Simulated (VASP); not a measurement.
# FeCo (Pm-3m) in VASP: single point with PBE

Aim: the single point of FeCo with PBE.

Everything below comes from runs of VASP 6.6.1. Logs are shortened: lines on timing, memory, paths and dates and some standing lists are left out, and cuts for length are marked.

### 1 The cell of the first run

Symmetry: Pm-3m, No. 221, cubic system. Conventional cell: a = 2.882 Å, b = 2.882 Å, c = 2.882 Å, α = 90.00°, β = 90.00°, γ = 90.00°. Co (site symmetry m-3m) has 8 Fe at 2.50 Å and 6 Co at 2.88 Å within 3.3 Å. Within 3.3 Å of Fe (site symmetry m-3m) lie 8 Co at 2.50 Å and 6 Fe at 2.88 Å.

### 2 Single point, PBE

Input file INCAR:

```
ALGO     = Normal         # electronic algorithm
EDIFF    = 1E-6           # SCF threshold, eV
ENCUT    = 600            # plane-wave cutoff, eV
GGA      = PE             # functional
GGA_COMPAT= False        
ISIF     = 2              # what is computed and relaxed
ISMEAR   = -1             # smearing method
LASPH    = True           # aspherical terms in the spheres
LCHARG   = False          # write CHGCAR
LREAL    = False          # projectors in reciprocal space
LWAVE    = False          # write WAVECAR
NBANDS   = 16             # bands
NELM     = 120            # most SCF steps
PREC     = Accurate       # precision mode
SIGMA    = 0.1            # smearing width, eV
```

Input file KPOINTS:

```
k-points
0
Gamma
  12 12 12
```

Input file POSCAR:

```
FeCo
1.0
    2.8824960000      0.0000000000      0.0000000000
    0.0000000000      2.8824960000      0.0000000000
    0.0000000000      0.0000000000      2.8824960000
Co Fe
1 1
Direct
    0.0000000000      0.0000000000      0.0000000000
    0.5000000000      0.5000000000      0.5000000000
```

Potentials or basis: VASP PAW PBE potentials, release 64 (Co, Fe).

Run with:

```sh
$ cat potpaw_PBE.64/Co/POTCAR potpaw_PBE.64/Fe/POTCAR > POTCAR
$ mpirun -np 1 vasp_std > vasp.out
```

OUTCAR:

```text
EDIFF = 1E-6
   ENCUT = 600
   GGA = PE
   ISIF = 2
   ISMEAR = -1
   LASPH = True
   LREAL = False
   NELM = 120
   PREC = Accurate

 ion  position               nearest neighbor table
   1  0.000  0.000  0.000-   2 2.50   2 2.50   2 2.50   2 2.50   2 2.50   2 2.50   2 2.50   2 2.50

   2  0.500  0.500  0.500-   1 2.50   1 2.50   1 2.50   1 2.50   1 2.50   1 2.50   1 2.50   1 2.50

  LATTYP: Found a simple cubic cell.
 ALAT       =     2.8824960000

  Lattice vectors:

 A1 = (   2.8824960000,   0.0000000000,   0.0000000000)
 A2 = (   0.0000000000,   2.8824960000,   0.0000000000)
 A3 = (   0.0000000000,   0.0000000000,   2.8824960000)

Analysis of symmetry for initial positions (statically):
=====================================================================
 Subroutine PRICEL returns:
 Original cell was already a primitive cell.

 Routine SETGRP: Setting up the symmetry group for a
 simple cubic supercell.

 Subroutine GETGRP returns: Found 48 space group operations
 (whereof 48 operations were pure point group operations)
 out of a pool of 48 trial point group operations.

The static configuration has the point symmetry O_h .

Analysis of symmetry for dynamics (positions and initial velocities):
=====================================================================
 Subroutine PRICEL returns:
 Original cell was already a primitive cell.

 Routine SETGRP: Setting up the symmetry group for a
 simple cubic supercell.

 Subroutine GETGRP returns: Found 48 space group operations
 (whereof 48 operations were pure point group operations)
 out of a pool of 48 trial point group operations.

The dynamic configuration has the point symmetry O_h .

 Subroutine INISYM returns: Found 48 space group operations
 (whereof 48 operations are pure point group operations),
 and found     1 'primitive' translations

----------------------------------------------------------------------------------------

                                     Primitive cell

  volume of cell :      23.9500

  direct lattice vectors                    reciprocal lattice vectors
     2.882496000  0.000000000  0.000000000     0.346921557  0.000000000  0.000000000
     0.000000000  2.882496000  0.000000000     0.000000000  0.346921557  0.000000000
     0.000000000  0.000000000  2.882496000     0.000000000  0.000000000  0.346921557

  length of vectors
     2.882496000  2.882496000  2.882496000     0.346921557  0.346921557  0.346921557

[... 79 lines left out ...]
   NELM   =    120;   NELMIN=  2; NELMDL= -5     # of ELM steps
   EDIFF  = 0.1E-05   stopping-criterion for ELM
   LREAL  =      F    real-space projection
   EDIFFG = 0.1E-04   stopping-criterion for IOM
   NSW    =      0    number of steps for IOM
   IBRION =     -1    ionic relax: 0-MD 1-quasi-New 2-CG
   NFREE  =      0    steps in history (QN), initial steepest desc. (CG)
   ISIF   =      2    stress and relaxation
   ISYM   =      2    0-nonsym 1-usesym 2-fastsym
   POTIM  = 0.5000    time-step for ionic-motion
   TEBEG  =    0.0;   TEEND  =   0.0 temperature during run
   PSTRESS=    0.0 pullay stress
   NELECT =      17.0000    total number of electrons
   NUPDOWN=      -1.0000    fix difference up-down
   EMIN   =  10.00;   EMAX   =-10.00  energy-range for DOS
   EFERMI =   0.00;   METHOD = LEGACY
   ISMEAR =    -1;   SIGMA  =   0.10  broadening in eV -4-tet -1-fermi 0-gaus
   EFERMI_NEDOS =   21; number of points for ismear=-14 and -15
   IALGO  =     38    algorithm
   IMIX   =      4    mixing-type and parameters
     AMIX     =   0.40;   BMIX     =  1.00
     AMIX_MAG =   1.60;   BMIX_MAG =  1.00
  volume/ion in A,a.u.               =      11.98        80.81
  Fermi-wavevector in a.u.,A,eV,Ry     =   1.460346  2.759654 29.015926  2.132610
  Thomas-Fermi vector in A             =   2.576806
   LORBIT       =      0    0 simple, 1 ext, 2 COOP (PROOUT), +10 PAW based schemes
   GGA     = PE    functional components
   LHFCALC =     F    Hartree Fock is set to
   AEXX    =    0.0000 exact exchange contribution
   IVDW    =     0    specifies the selected vdW correction
   LEPSILON=     F    determine dielectric tensor
   LRPA    =     F    only Hartree local field effects (RPA)
 non-spin polarized calculation
  energy-cutoff  :      600.00
  volume of cell :       23.95
 maximum number of plane-waves:       840
 NGX is ok and might be reduce to    24
   NGX = 11   NGY = 11   NGZ = 11

 number of electron      16.9999995 magnetization

 Free energy of the ion-electron system (eV)
  ---------------------------------------------------
  ext. energy  EPLUGINS =         0.00000000
  ---------------------------------------------------
  free energy    TOTEN  =       -14.20112215 eV

  energy without entropy =      -13.95099812  energy(sigma->0) =      -14.07606013

 E-fermi :   7.0095     XC(G=0): -12.8564

 val. band max:        7.0092069044   @ k =   0.3333   0.2500   0.0833
 cond. band min:       7.0247724601   @ k =   0.4167   0.3333   0.1667
 fundamental gap:      0.0155655557
 Fermi energy:         7.0095196821

 k-point     1 :       0.0000    0.0000    0.0000
  band No.  band energies     occupation
      1      -1.0998      2.00000
      2       3.3328      2.00000
      3       3.3328      2.00000
      4       5.4971      2.00000
      5       5.4971      2.00000
      6       5.4971      2.00000
[... 433 lines left out ...]
      3       4.6858      2.00000
      4       4.8766      2.00000
      5       5.4747      2.00000
      6       5.8614      1.99998
[... 8 lines left out ...]
     15      23.7258      0.00000
     16      24.5589      0.00000

 [... further k-points ...]

------------------------ aborting loop because EDIFF is reached ----------------------------------------

  FORCE on cell =-STRESS in cart. coord.  units (eV):
  Direction    XX          YY          ZZ          XY          YZ          ZX
  --------------------------------------------------------------------------------------
  -------------------------------------------------------------------------------------
  Total       -3.5090902     -3.5090902     -3.5090902      0.0000000      0.0000000      0.0000000
  in kB     -234.7464166   -234.7464166   -234.7464166      0.0000000      0.0000000      0.0000000
  external PRESSURE =    -234.7464166 kB  Pullay stress =       0.0000000 kB

 VOLUME and BASIS-vectors are now :
 -----------------------------------------------------------------------------
  energy-cutoff  :      600.00
  volume of cell :       23.95
      direct lattice vectors                 reciprocal lattice vectors
     2.882496000  0.000000000  0.000000000     0.346921557  0.000000000  0.000000000
     0.000000000  2.882496000  0.000000000     0.000000000  0.346921557  0.000000000
     0.000000000  0.000000000  2.882496000     0.000000000  0.000000000  0.346921557

 POSITION                                       TOTAL-FORCE (eV/Angst)
 -----------------------------------------------------------------------------------
      0.00000      0.00000      0.00000         0.000000      0.000000      0.000000
      1.44125      1.44125      1.44125         0.000000      0.000000      0.000000
 -----------------------------------------------------------------------------------
    total drift:                                0.000000      0.000000     -0.000000

  FREE ENERGIE OF THE ION-ELECTRON SYSTEM (eV)
  ---------------------------------------------------
  free  energy   TOTEN  =       -14.2011221475 eV

  energy  without entropy=      -13.9509981211  energy(sigma->0) =      -14.07606013
```

Run time: 36 s. Hardware: 1 thread of Intel Xeon Platinum 8259CL at 2.50GHz (Skylake/Cascade Lake), shared host; peak memory 0.17 GiB.

Results:

| Property | Result |
| --- | --- |
| Free energy | -14.2011 eV |
| Pressure | -23.5 GPa |

Levels at points of the mesh, in eV from the Fermi level:
| k point | band 5 | band 6 | band 7 | band 8 | band 9 | band 10 | band 11 | band 12 | band 13 | band 14 |
| --- | --- | --- | --- | --- | --- | --- | --- | --- | --- | --- |
| (0.00, 0.00, 0.00) | -1.51 | -1.51 | -0.13 | -0.13 | 0.70 | 0.70 | 0.70 | 9.55 | 9.55 | 9.55 |
| (0.50, 0.00, 0.00) | -1.27 | -1.27 | -0.97 | -0.97 | -0.63 | -0.21 | 0.58 | 1.08 | 16.31 | 16.31 |
| (0.50, 0.50, 0.00) | -0.25 | -0.17 | -0.08 | 0.28 | 0.52 | 0.52 | 0.93 | 0.93 | 6.96 | 7.12 |
| (0.50, 0.50, 0.50) | -2.45 | -2.45 | -0.14 | -0.14 | 0.32 | 0.32 | 8.30 | 8.30 | 8.30 | 8.44 |

Caveat: the run has no spin polarisation. Spin polarisation is off, so any magnetic state and its effect on volume and gap are missing.
